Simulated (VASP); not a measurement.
Set up this calculation in VASP 6.6.1, as the native input.

```
Task                   : single point
Functional             : PBE
Potentials or basis    : VASP PAW PBE potentials, release 64 (In_d, Sb)
Cutoff                 : 500 eV
k mesh                 : 3 × 3 × 3
Occupations            : gaussian, width 0.2 eV
Spin                   : no spin polarisation
Dipole correction      : no
Further INCAR settings : ALGO = Normal; EDIFF = 1e-06; NBANDS = 44
```

The structure of In5Sb lies in POSCAR:

```
In5Sb
1.0
    0.0000000000      5.3347658819      5.3347658819
    5.3347658819      0.0000000000      5.3347658819
    5.3347658819      5.3347658819      0.0000000000
In Sb
5 1
Direct
    0.3486579166      0.3486579166      0.3486579166
    0.3486579166      0.3486579166      0.9540262501
    0.3486579166      0.9540262501      0.3486579166
    0.9540262501      0.3486579166      0.3486579166
    0.7500000000      0.7500000000      0.7500000000
    0.5000000000      0.5000000000      0.5000000000
```

The cell was generated, and may not be a known phase.

The input as run:

INCAR

```
SYSTEM = In5Sb
  ALGO = Normal
  EDIFF = 1E-6
  ENCUT = 500
  GGA = PE
  GGA_COMPAT = .FALSE.
  ISIF = 2
  ISMEAR = 0
  LASPH = .TRUE.
  LCHARG = .FALSE.
  LREAL = .FALSE.
  LWAVE = .FALSE.
  NBANDS = 44
  NELM = 120
  PREC = Accurate
  SIGMA = 0.2
```

KPOINTS

```
k-points
0
G
  3 3 3
  0 0 0
```

Potentials or basis: VASP PAW PBE potentials, release 64 (In_d, Sb).

The run is started by

```sh
$ cat potpaw_PBE.64/In_d/POTCAR potpaw_PBE.64/Sb/POTCAR > POTCAR
$ mpirun -np 1 vasp_std > vasp.out
```

Results of the run:

```json
{
  "Pressure": "0.1 GPa",
  "Largest force": "0.003 eV/Å",
  "Band gap on the k mesh": "zero (bands 35 and 36 overlap by 0.25 eV)"
}
```

Caveat: semilocal functionals underestimate gaps, and a narrow one can read as zero; spin-orbit coupling is left out, which moves the levels of the heavy elements.

It took 83 s on 1 thread of Intel(R) Xeon(R) Processor (Emerald Rapids), with other jobs on the host, peak memory 0.42 GiB.
